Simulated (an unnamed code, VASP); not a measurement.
Two plane-wave programs on AlP

```
Al P
1.0
     0.00000    2.73200    2.73200
     2.73200    0.00000    2.73200
     2.73200    2.73200    0.00000
Al P
1 1
Cartesian
  0.0000 0.0000 0.0000
  1.3660 1.3660 1.3660
```

Alike in both runs: task relaxation of cell and atoms; functional LDA; k mesh 8 × 8 × 8; occupations gaussian, width 0.02 eV; no spin polarisation.

```csv
,VASP,unnamed code
version,VASP 6.6.1,unnamed code
potentials or method,"VASP PAW LDA potentials, release 64 (Al, P), cutoff 500 eV","scalar-relativistic, plane waves, PAW"
valence electrons in the cell,8,8
```

```tsv
	VASP	unnamed code	unnamed code less VASP
gap on the k mesh at the Fermi level, each at its own relaxed structure (eV)	1.42	1.42	+0.003
relaxed volume (Å³/atom)	20.07	20.05	-0.013
relaxed cell length with the largest relative difference (Å)	3.843	3.842	-0.0009
```

LDA's correlation is that of Perdew and Zunger in VASP and of Perdew and Wang (1992) in the unnamed code.

Run times:

- unnamed code: 0.6 s of wall time on 4 threads of an AMD EPYC 9R45 (Zen 5), started by `dft run input.yaml --threads 4 --pin off --max-ram 10240MiB --backend cpu --events-out ev --progress --plain --runs-dir out`.

Each run was timed once on a shared host, so it is rough. The unnamed code's time covers its whole relaxation, of 4 steps. The unnamed code was a development build. These times show the scale of the cost.
